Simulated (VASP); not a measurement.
Set up this calculation in VASP 6.6.1, as the native input.

```
Task                   : single point
Functional             : PBE
Dispersion             : D3(BJ)
Potentials or basis    : VASP PAW PBE potentials, release 64 (Cu_sv_GW, C, O)
Cutoff                 : 610 eV
k mesh                 : 2 × 2 × 1
Occupations            : fermi-dirac, width 0.05 eV
Spin                   : no spin polarisation
Dipole correction      : no
Further INCAR settings : ALGO = Normal; EDIFF = 1e-06; NBANDS = 132; NELMDL = -8
```

The structure of Cu12CO lies in POSCAR:

```
Cu12CO
1.0
    5.1053110000      0.0000000000      0.0000000000
    2.5526550000      4.4213290000      0.0000000000
    0.0000000000      0.0000000000     19.1684690000
Cu C O
12 1 1
Direct
    0.1666599093      0.1666693431      0.0521690073
    0.6666686257      0.1666693431      0.0521690073
    0.1666700955      0.6666773723      0.0521690073
    0.6666592245      0.6666773723      0.0521690073
   -0.1810416670      0.3263950726      0.1627464353
    0.3230744094      0.3548480559      0.1547280589
   -0.2102776993      0.8852089496      0.1823358976
    0.3071727462      0.8692861355      0.1660539504
    0.0184119811      0.0005880585      0.2843315238
    0.5612589212     -0.0557072319      0.3150382015
    0.0301342424      0.4855553613      0.2890789035
    0.5139054597      0.4821853339      0.2714249114
    0.6229001661      0.5484097655      0.3689757382
    0.6814582625      0.5363998020      0.4278849813
```

The input as run:

INCAR

```
SYSTEM = Cu12CO
PREC = Accurate
ENCUT = 610
EDIFF = 1E-6
ISMEAR = -1
SIGMA = 0.05
LREAL = .FALSE.
LASPH = .TRUE.
NELM = 120
ALGO = Normal
ISIF = 2
LWAVE = .FALSE.
LCHARG = .FALSE.
GGA = PE
IVDW = 12
NBANDS = 132
GGA_COMPAT = .FALSE.
NELMDL = -8
```

KPOINTS

```
Automatic mesh
0
G
  2 2 1
  0 0 0
```

Potentials or basis: VASP PAW PBE potentials, release 64 (Cu_sv_GW, C, O).

Run with:

```console
$ cat potpaw_PBE.64/Cu_sv_GW/POTCAR potpaw_PBE.64/C/POTCAR potpaw_PBE.64/O/POTCAR > POTCAR
$ mpirun -np 1 vasp_std > vasp.out
```

It gave:

* Largest force: 2.514 eV/Å
* Band gap on the k mesh: zero (bands 119 and 120 overlap by 0.14 eV)
* Dispersion energy per atom: -0.335 eV

Caveat: the k points lie up to 0.71 Å⁻¹ apart; there is no dipole correction, which matters where the two faces differ.

Run time: 31 min on 1 thread of Intel(R) Xeon(R) Platinum 8559C (Emerald Rapids) (shared host), peak memory 0.69 GiB.
